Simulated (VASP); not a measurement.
# SnSe2 in VASP: notebook, part 2 of 3

VASP 6.6.1.

**3. Single point, PBE+D3(BJ)**

The input, INCAR:

```
SYSTEM = SnSe2
PREC     = Accurate       ! precision mode
ENCUT    = 400            ! plane-wave cutoff, eV
EDIFF    = 1E-6           ! SCF threshold, eV
ISMEAR   = 0              ! smearing method
SIGMA    = 0.1            ! smearing width, eV
LREAL    = .False.        ! projectors in reciprocal space
LASPH    = .True.         ! aspherical terms in the spheres
NELM     = 120            ! most SCF steps
ALGO     = Normal         ! electronic algorithm
ISIF     = 2              ! what is computed and relaxed
LWAVE    = .False.        ! write WAVECAR
LCHARG   = .True.         ! write CHGCAR
LDIPOL   = .True.       
IDIPOL   = 3            
DIPOL    = 0.5 0.5 0.500
GGA      = PE             ! functional
IVDW     = 12             ! dispersion correction
LELF     = .True.         ! ELF
LVHAR    = .True.       
LVACPOTAV= .True.       
NBANDS   = 20             ! bands
GGA_COMPAT= .False.      
NELMDL   = -8
```

The input, KPOINTS:

```
Automatic mesh
0
Gamma
  12 12 1
  0 0 0
```

The input, POSCAR:

```
SnSe2
1.0
    3.7496680617      0.0000000000      0.0000000000
   -1.8748340308      3.2473077972      0.0000000000
    0.0000000000      0.0000000000     32.0000000000
Sn Se
1 2
Direct
    0.0000000000      0.0000000000      0.5000000000
    0.3333333333      0.6666666667      0.5540790672
    0.3333333333      0.6666666667      0.4459209328
```

Potentials or basis: VASP PAW PBE potentials, release 64 (Sn_d, Se).

Command:

```
$ cat potpaw_PBE.64/Sn_d/POTCAR potpaw_PBE.64/Se/POTCAR > POTCAR
$ mpirun -np 1 vasp_std > vasp.out
```

OUTCAR:

```text
SYSTEM = SnSe2
   PREC = Accurate
   ENCUT = 400
   EDIFF = 1E-6
   ISMEAR = 0
   LREAL = .False.
   LASPH = .True.
   NELM = 120
   ISIF = 2
   GGA = PE
   IVDW = 12
   NELMDL = -8
 IVDW          = 12

 ion  position               nearest neighbor table
   1  0.000  0.000  0.500-   2 2.77   3 2.77   2 2.77   3 2.77   2 2.77   3 2.77
   2  0.333  0.667  0.554-   1 2.77   1 2.77   1 2.77
   3  0.333  0.667  0.446-   1 2.77   1 2.77   1 2.77

  LATTYP: Found a hexagonal cell.
 ALAT       =     3.7496680617
 C/A-ratio  =     8.5340887442

  Lattice vectors:

 A1 = (   3.7496680617,   0.0000000000,   0.0000000000)
 A2 = (  -1.8748340308,   3.2473077972,   0.0000000000)
 A3 = (   0.0000000000,   0.0000000000,  32.0000000000)

Analysis of symmetry for initial positions (statically):
=====================================================================
 Subroutine PRICEL returns:
 Original cell was already a primitive cell.

 Routine SETGRP: Setting up the symmetry group for a
 hexagonal supercell.

 Subroutine GETGRP returns: Found 12 space group operations
 (whereof 12 operations were pure point group operations)
 out of a pool of 24 trial point group operations.

The static configuration has the point symmetry D_3h.

Analysis of symmetry for dynamics (positions and initial velocities):
=====================================================================
 Subroutine PRICEL returns:
 Original cell was already a primitive cell.

 Routine SETGRP: Setting up the symmetry group for a
 hexagonal supercell.

 Subroutine GETGRP returns: Found 12 space group operations
 (whereof 12 operations were pure point group operations)
 out of a pool of 24 trial point group operations.

The dynamic configuration has the point symmetry D_3h.

 Subroutine INISYM returns: Found 12 space group operations
 (whereof 12 operations are pure point group operations),
 and found     1 'primitive' translations

----------------------------------------------------------------------------------------

                                     Primitive cell

  volume of cell :     389.6424

  direct lattice vectors                    reciprocal lattice vectors
     3.749668062  0.000000000  0.000000000     0.266690273  0.153973701  0.000000000
    -1.874834031  3.247307797  0.000000000     0.000000000  0.307947402  0.000000000
     0.000000000  0.000000000 32.000000000     0.000000000  0.000000000  0.031250000

  length of vectors
     3.749668062  3.749668062 32.000000000     0.307947402  0.307947402  0.031250000

  position of ions in fractional coordinates (direct lattice)
     0.000000000  0.000000000  0.500000000
     0.333333333  0.666666667  0.554079067
     0.333333333  0.666666667  0.445920933

  ion indices of the primitive-cell ions
   primitive index   ion index
                 1           1
                 2           2
                 3           3

----------------------------------------------------------------------------------------

 KPOINTS: Automatic mesh

Automatic generation of k-mesh.
 Grid dimensions read from file:
 generate k-points for:   12   12    1

 Generating k-lattice:

  Cartesian coordinates                     Fractional coordinates (reciprocal lattice)
     0.022224189  0.012831142  0.000000000     0.083333333  0.000000000  0.000000000
     0.000000000  0.025662284  0.000000000     0.000000000  0.083333333  0.000000000
     0.000000000  0.000000000  0.031250000     0.000000000  0.000000000  1.000000000

  Length of vectors
     0.025662284  0.025662284  0.031250000

  Shift w.r.t. Gamma in fractional coordinates (k-lattice)
     0.000000000  0.000000000  0.000000000

 Subroutine IBZKPT returns following result:
 ===========================================

 Found     19 irreducible k-points:

 Following reciprocal coordinates:
            Coordinates               Weight
  0.000000  0.000000  0.000000      1.000000
  0.083333  0.000000  0.000000      6.000000
  0.166667  0.000000  0.000000      6.000000
  0.250000 -0.000000  0.000000      6.000000
  0.333333  0.000000  0.000000      6.000000
  0.416667  0.000000  0.000000      6.000000
[... 11 lines left out ...]
  0.333333  0.250000  0.000000     12.000000
  0.333333  0.333333  0.000000      2.000000
   k-points           NKPTS =     19   k-points in BZ     NKDIM =     19   number of bands    NBANDS=     20
   number of dos      NEDOS =    301   number of ions     NIONS =      3
   total plane-waves  NPLWV = 120960
   dimension x,y,z NGX =    24 NGY =   24 NGZ =  210
   dimension x,y,z NGXF=    48 NGYF=   48 NGZF=  420
   ions per type =               1   2
   NGX,Y,Z   is equivalent  to a cutoff of  10.64, 10.64, 10.91 a.u.
   NGXF,Y,Z  is equivalent  to a cutoff of  21.28, 21.28, 21.82 a.u.
 SYSTEM =  SnSe2
   PREC   = accura    normal or accurate (medium, high low for compatibility)
   ISTART =      0    job   : 0-new  1-cont  2-samecut
   ICHARG =      2    charge: 1-file 2-atom 10-const
   ISPIN  =      1    spin polarized calculation?
   LNONCOLLINEAR =      F non collinear calculations
   LSORBIT =      F    spin-orbit coupling
   LASPH  =      T    aspherical Exc in radial PAW
   ENCUT  =  400.0 eV  29.40 Ry    5.42 a.u.   6.11  6.11 52.18*2*pi/ulx,y,z
   NELM   =    120;   NELMIN=  2; NELMDL= -8     # of ELM steps
   EDIFF  = 0.1E-05   stopping-criterion for ELM
   LREAL  =      F    real-space projection
   EDIFFG = 0.1E-04   stopping-criterion for IOM
   NSW    =      0    number of steps for IOM
   IBRION =     -1    ionic relax: 0-MD 1-quasi-New 2-CG
   NFREE  =      0    steps in history (QN), initial steepest desc. (CG)
   ISIF   =      2    stress and relaxation
   ISYM   =      2    0-nonsym 1-usesym 2-fastsym
   POTIM  = 0.5000    time-step for ionic-motion
   TEBEG  =    0.0;   TEEND  =   0.0 temperature during run
   PSTRESS=    0.0 pullay stress
   NELECT =      26.0000    total number of electrons
   NUPDOWN=      -1.0000    fix difference up-down
   EMIN   =  10.00;   EMAX   =-10.00  energy-range for DOS
   EFERMI =   0.00;   METHOD = LEGACY
   ISMEAR =     0;   SIGMA  =   0.10  broadening in eV -4-tet -1-fermi 0-gaus
   EFERMI_NEDOS =   21; number of points for ismear=-14 and -15
   IALGO  =     38    algorithm
   IMIX   =      4    mixing-type and parameters
     AMIX     =   0.40;   BMIX     =  1.00
     AMIX_MAG =   1.60;   BMIX_MAG =  1.00
  volume/ion in A,a.u.               =     129.88       876.48
  Fermi-wavevector in a.u.,A,eV,Ry     =   0.664014  1.254804  5.999006  0.440915
  Thomas-Fermi vector in A             =   1.737571
   LORBIT       =      0    0 simple, 1 ext, 2 COOP (PROOUT), +10 PAW based schemes
   GGA     = PE    functional components
   LHFCALC =     F    Hartree Fock is set to
   AEXX    =    0.0000 exact exchange contribution
   IVDW    =    12    specifies the selected vdW correction
   LEPSILON=     F    determine dielectric tensor
   LRPA    =     F    only Hartree local field effects (RPA)
 non-spin polarized calculation
 Gauss-broadening in eV      SIGMA  =   0.10
  energy-cutoff  :      400.00
  volume of cell :      389.64
 maximum number of plane-waves:      7124
   NGX = 13   NGY = 13   NGZ =105

 dipolmoment           0.000000      0.000000      0.000000 electrons x Angstroem

 number of electron      26.0000021 magnetization

 dipolmoment           0.000000      0.000000     -0.000000 electrons x Angstroem

 Free energy of the ion-electron system (eV)
  ---------------------------------------------------
  ext. energy  EPLUGINS =         0.00000000
  ---------------------------------------------------
  free energy    TOTEN  =       -11.06648535 eV

  energy without entropy =      -11.06253834  energy(sigma->0) =      -11.06451185

 E-fermi :  -3.5263     XC(G=0):  -2.2638

 val. band max:       -3.5266075579   @ k =   0.0000   0.0000   0.0000
 cond. band min:      -3.3893429097   @ k =   0.4167   0.0000   0.0000
 fundamental gap:      0.1372646482
 Fermi energy:        -3.5262713923

 k-point     1 :       0.0000    0.0000    0.0000
  band No.  band energies     occupation
      1     -25.3484      2.00000
      2     -25.3484      2.00000
      3     -25.2627      2.00000
      4     -25.2576      2.00000
      5     -25.2576      2.00000
      6     -17.4640      2.00000
[... 426 lines left out ...]
     19       4.5997      0.00000
     20       4.8206      0.00000

------------------------ aborting loop because EDIFF is reached ----------------------------------------

 vacuum level on the upper side and lower side of the slab       (xc-potential included)        -0.147        -0.147

 Edisp (eV)   -0.76258

 E8    (eV) :    -0.3543

  FORCE on cell =-STRESS in cart. coord.  units (eV):
  Direction    XX          YY          ZZ          XY          YZ          ZX
  --------------------------------------------------------------------------------------
  -------------------------------------------------------------------------------------
  Total       0.04392     0.04392    -0.23136     0.00000     0.00000    -0.00000
  in kB       0.18059     0.18059    -0.95134     0.00000     0.00000    -0.00000
  external pressure =       -0.20 kB  Pullay stress =        0.00 kB

 VOLUME and BASIS-vectors are now :
 -----------------------------------------------------------------------------
  energy-cutoff  :      400.00
  volume of cell :      389.64
      direct lattice vectors                 reciprocal lattice vectors
     3.749668062  0.000000000  0.000000000     0.266690273  0.153973701  0.000000000
    -1.874834031  3.247307797  0.000000000     0.000000000  0.307947402  0.000000000
     0.000000000  0.000000000 32.000000000     0.000000000  0.000000000  0.031250000

 POSITION                                       TOTAL-FORCE (eV/Angst)
 -----------------------------------------------------------------------------------
      0.00000      0.00000     16.00000         0.000000     -0.000000      0.000000
     -0.00000      2.16487     17.73053        -0.000000      0.000000     -0.059301
     -0.00000      2.16487     14.26947        -0.000000      0.000000      0.059301
 -----------------------------------------------------------------------------------
    total drift:                                0.000001     -0.000000     -0.000000

  FREE ENERGIE OF THE ION-ELECTRON SYSTEM (eV)
  ---------------------------------------------------
  free  energy   TOTEN  =       -11.8290656762 eV

  energy  without entropy=      -11.8251186757  energy(sigma->0) =      -11.82709218

 vacuum level on the upper side and lower side of the slab         2.024         2.024
```

Run time: 1.9 min. Hardware: 1 thread of AMD EPYC 9R45 (Zen 5), shared host; peak memory 0.36 GiB.

What came out:

```
Free energy                     : -11.8291 eV
Largest force                   : 0.059 eV/Å
Band gap on the k mesh          : zero (bands 13 and 14 overlap by 0.03 eV)
Dispersion energy per atom      : -0.254 eV
Work function of the upper face : 5.55 eV
Work function of the lower face : 5.55 eV
```

Forces in eV/Å, atoms in the order of the input:
```
Sn   0.000  0.000  0.000
Se   0.000  0.000 -0.059
Se   0.000  0.000  0.059
```

Levels at points of the mesh, in eV from the Fermi level:
```
           k point  band 10  band 11  band 12  band 13  band 14  band 15  band 16  band 17
(0.00, 0.00, 0.00)    -0.79    -0.79     0.00     0.00     0.56     3.62     4.16     4.16
(0.50, 0.00, 0.00)    -4.00    -2.30    -0.75    -0.61    -0.04     2.24     3.94     4.84
```

Caveat: spin-orbit coupling is left out, which moves the levels of the heavy elements.

(Continued in part 3 of 3.)
